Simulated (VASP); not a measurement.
Input of a VASP 6.6.1 run:

INCAR

```
  PREC = Accurate
  ENCUT = 520
  EDIFF = 1E-6
  ISMEAR = -1
  SIGMA = 0.1
  LREAL = F
  LASPH = T
  NELM = 80
  ALGO = Normal
  ISIF = 2
  LWAVE = F
  LCHARG = F
  GGA = PS
  NBANDS = 12
```

The input KPOINTS:

```
Automatic mesh
0
Gamma
  16 16 16
```

File POSCAR:

```
Mn
1.0
    2.3399325324      0.0000000000      0.0000000000
    0.0000000000      2.3399325324      0.0000000000
    0.0000000000      0.0000000000      2.3399325324
Mn
1
Direct
    0.0000000000      0.0000000000      0.0000000000
```

Potentials or basis: VASP PAW PBE potentials, release 64 (Mn_pv).

Launch:

```console
$ cat potpaw_PBE.64/Mn_pv/POTCAR > POTCAR
$ mpirun -np 1 vasp_std > vasp.out
```

Task: Predict the pressure.

Result: -20.6 GPa.

Caveat: the PAW data sets were made with another functional, which shifts forces and pressure a little; the run has no spin polarisation. Spin polarisation is off, so any magnetic state and its effect on volume and gap are missing.

Time and hardware: the PBEsol single point behind this needed 6.9 s of wall time on one MPI rank of Intel Xeon 6975P-C (Granite Rapids). The host was shared with other jobs.
